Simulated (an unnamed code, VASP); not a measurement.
## KAgF2: VASP beside the unnamed code

```
CELL_PARAMETERS angstrom
1.82074 1.05120 5.78266
-1.82074 1.05120 5.78266
0.00000 -2.10241 5.78266
ATOMIC_POSITIONS crystal
K 0.00000 0.00000 0.00000
Ag 0.50000 0.50000 0.50000
F 0.24455 0.24455 0.24455
F 0.75545 0.75545 0.75545
```

Alike in both runs: task single point; functional PBE; k mesh 6 × 6 × 6; no spin polarisation.

|  | VASP | unnamed code |
| --- | --- | --- |
| version | VASP 6.6.1 | unnamed code |
| potentials or method | VASP PAW PBE potentials, release 64 (K_sv, Ag, F) | plane waves, PAW |
| plane-wave cutoff (eV) | 600 | 420 |
| occupations | gaussian, width 0.01 eV | fixed |
| valence electrons in the cell | 34 | 42 |

The unnamed code gave:

* gap on the k mesh at the Fermi level (eV): 1.77
* pressure (GPa): 3.0
* traceless stress, the component that is largest in VASP (GPa): -0.20
* rms of the force components (eV/Å): 0.015

Task: Estimate VASP's values.

Result: gap on the k mesh at the Fermi level (eV): 1.75; pressure (GPa): 2.9; traceless stress, the component that is largest in VASP (GPa): -0.18; rms of the force components (eV/Å): 0.005.

Atom by atom the forces differ by 0.011 eV/Å (rms over components). VASP's potentials hold 34 valence electrons a cell and the unnamed code's 42, so a difference there can come from the potentials and not from the codes.

Cost of the runs:

- unnamed code: 1.3 s of wall time on 2 threads of an Arm Neoverse V2, started by `dft run input.yaml --threads 2 --pin off --max-ram 2764MiB --backend cpu --events-out ev --progress --plain --runs-dir out`.

Each time is that of a single run on a host shared with other jobs, which can slow it. A run may also have computed things that aren't shown. The unnamed code was a development build. These times show the scale of the cost.
